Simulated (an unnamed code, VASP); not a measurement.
One calculation of BN, two programs

```
B N
1.0
     2.50518    0.00000    0.00000
    -1.25259    2.16955    0.00000
     0.00000    0.00000    4.21384
B N
2 2
Direct
  0.33333 0.66667 0.99983
  0.66667 0.33333 0.49983
  0.33333 0.66667 0.37417
  0.66667 0.33333 0.87417
```

Change from the starting cell: strained cell.

Alike in both runs: functional r2SCAN; k mesh 9 × 9 × 6; occupations gaussian, width 0.02 eV; no spin polarisation.

The unnamed code relaxed the structure, and its values are those at the end. VASP's run is a single point on that final structure, the one shown.

|  | VASP | unnamed code |
| --- | --- | --- |
| version | VASP 6.6.1 | unnamed code |
| potentials or method | VASP PAW PBE potentials, release 64 (B_h, N_h) | scalar-relativistic, plane waves, PAW |
| plane-wave cutoff (eV) | 1460 | 500 |
| valence electrons in the cell | 16 | 16 |

```tsv
	VASP	unnamed code	unnamed code less VASP
gap on the k mesh at the Fermi level (eV)	5.61	5.62	+0.008
least direct gap on the mesh (eV)	8.93	8.93	-0.001
pressure (GPa)	11.7	11.8	+0.18
rms of the force components (eV/Å)	0.003	0.001	-0.0027
```

VASP's potentials were made for PBE, not for r2SCAN. The unnamed code's warnings: stress scf threshold loose.

Time and hardware:

- unnamed code: 2.3 s of wall time on 4 threads of an Arm Neoverse V2, started by `dft run input.yaml --threads 4 --pin off --max-ram 10240MiB --backend cpu --events-out ev --progress --plain --runs-dir out`.

Each time is that of a single run on a shared host, so it is rough. The unnamed code's time covers its whole relaxation, of 2 steps. The unnamed code was a development build. These times show the scale of the cost.
